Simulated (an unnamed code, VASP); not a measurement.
**Two plane-wave programs on Fe**

```xyz
2
Lattice="2.7915 0.0000 0.0000 0.0000 2.7915 0.0000 0.0000 0.0000 2.7915" Properties=species:S:1:pos:R:3 pbc="T T T"
Fe    0.0000    0.0000    0.0000
Fe    1.3958    1.3958    1.3958
```

Alike in both runs: task single point; functional PBE; k mesh 11 × 11 × 11; occupations fermi-dirac, width 0.05 eV; non-collinear spin, spin-orbit coupling.

```csv
,VASP,unnamed code
version,VASP 6.6.1,unnamed code
potentials or method,"VASP PAW PBE potentials, release 64 (Fe)","plane waves (420 eV) with PAW, fully relativistic with spin-orbit coupling"
plane-wave cutoff (eV),600,420
valence electrons in the cell,16,32
```

```csv
,VASP,unnamed code,unnamed code less VASP
net moment per atom (μB),2.14,2.12,-0.018
```

VASP's potentials hold 16 valence electrons a cell and the unnamed code's 32, so a difference there can come from the potentials and not from the codes.
